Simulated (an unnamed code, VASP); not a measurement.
One calculation of I, two programs

```
CELL_PARAMETERS angstrom
6.21588 0.00000 0.00000
-3.10794 5.38311 0.00000
0.00000 0.00000 3.05335
ATOMIC_POSITIONS crystal
I 0.00000 0.00000 0.00000
I 0.33333 0.66667 0.50000
I 0.66667 0.33333 0.50000
```

Alike in both runs: functional PBEsol; k mesh 3 × 3 × 4; occupations gaussian, width 0.1 eV; no spin polarisation.

The unnamed code relaxed the structure, and its values are those at the end. VASP's run is a single point on that final structure, the one shown.

|  | VASP | unnamed code |
| --- | --- | --- |
| version | VASP 6.6.1 | unnamed code |
| potentials or method | VASP PAW PBE potentials, release 64 (I) | scalar-relativistic, plane waves, PAW |
| plane-wave cutoff (eV) | 500 | 420 |
| valence electrons in the cell | 21 | 51 |

|  | VASP | unnamed code | unnamed code less VASP |
| --- | --- | --- | --- |
| gap on the k mesh at the Fermi level (eV) | none | none | - |
| pressure (GPa) | -0.1 | -0.1 | -0.01 |

VASP's potentials were made for PBE, not for PBEsol. A gap of «none» marks a metal or a gap that the smearing closes. VASP's potentials hold 21 valence electrons a cell and the unnamed code's 51, so a difference there can come from the potentials and not from the codes.

The k mesh is coarse, so the values compare programs but aren't converged. Spin-orbit coupling is off throughout.
